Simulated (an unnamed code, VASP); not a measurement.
**Two plane-wave programs on Te**

File POSCAR:

```
Te
1.0
    3.0560539448      0.0000000000      0.0000000000
    0.0000000000      3.0560539448      0.0000000000
    0.0000000000      0.0000000000      3.0560539448
Te
1
Direct
    0.0000000000      0.0000000000      0.0000000000
```

INCAR.step1

```
SYSTEM = Te
PREC = Accurate ; ENCUT = 520
ISMEAR = -1 ; SIGMA = 0.1
LREAL = .False. ; LASPH = .True.
NELM = 100 ; NBANDS = 9
GGA = PE ; ALGO = Normal
EDIFF = 1E-4 ; LWAVE = .True.
LCHARG = .False.
```

The input INCAR.step2:

```
SYSTEM = Te
PREC = Accurate ; ENCUT = 520
EDIFF = 1E-6 ; ISMEAR = -1
SIGMA = 0.1 ; LREAL = .False.
LASPH = .True. ; NELM = 100
ALGO = Normal ; ISIF = 2
LWAVE = .False. ; LCHARG = .True.
METAGGA = R2SCAN ; LMIXTAU = .True.
LELF = .True. ; LVHAR = .True.
NBANDS = 9 ; ISTART = 1
```

KPOINTS

```
Automatic mesh
0
Gamma
  11 11 11
  0 0 0
```

Input for the unnamed code:

```yaml
crystal:
  lattice:
    - [3.0560539448, 0.0, 0.0]
    - [0.0, 3.0560539448, 0.0]
    - [0.0, 0.0, 3.0560539448]
  atoms:
    - { symbol: Te, position: [0.0, 0.0, 0.0] }
hamiltonian:
  xc: r2scan
  pseudopotentials:
    kind: paw
    paw:
      Te: "pseudopotentials/Te.paw"
basis:
  ecutwfc: 500
  fft_grid_basis: typed
kpoints:
  mp_grid: { grid: [11, 11, 11], shift: [0, 0, 0] }
magnetization:
  spin_polarized: false
scf:
  occupations: { method: fermi_dirac, width: 0.1 }
  lower_state_search: "off"
output:
  stress: true
```

Alike in both runs: task single point; functional r2SCAN; k mesh 11 × 11 × 11; occupations fermi-dirac, width 0.1 eV; no spin polarisation.

```csv
,VASP,unnamed code
version,VASP 6.6.1,unnamed code
potentials or method,"VASP PAW PBE potentials, release 64 (Te)","plane waves (500 eV) with PAW, scalar-relativistic"
plane-wave cutoff (eV),520,500
valence electrons in the cell,6,16
```

|  | VASP | unnamed code | unnamed code less VASP |
| --- | --- | --- | --- |
| pressure (GPa) | 9.4 | 9.4 | -0.02 |

VASP's potentials were made for PBE, not for r2SCAN. VASP's potentials hold 6 valence electrons a cell and the unnamed code's 16, so a difference there can come from the potentials and not from the codes.

Spin-orbit coupling is off throughout.

Time and hardware:

|  | unnamed code | VASP |
| --- | --- | --- |
| wall time | 3.7 s | not given |
| run on | 1 thread | 1 core |
| processor | Intel Xeon Platinum 8259CL (Skylake/Cascade Lake) | AMD EPYC 7R13 (Zen 3) |
| launch command | `dft run input.yaml --threads 1 --pin off --max-ram 3584MiB --backend cpu --events-out ev --progress --plain --runs-dir out` | `mpirun -np 1 vasp_std > vasp.out` |

Each run was timed once on a shared host, so it is rough. A time includes anything else that the run computed. The unnamed code was a development build. These times show the scale of the cost.
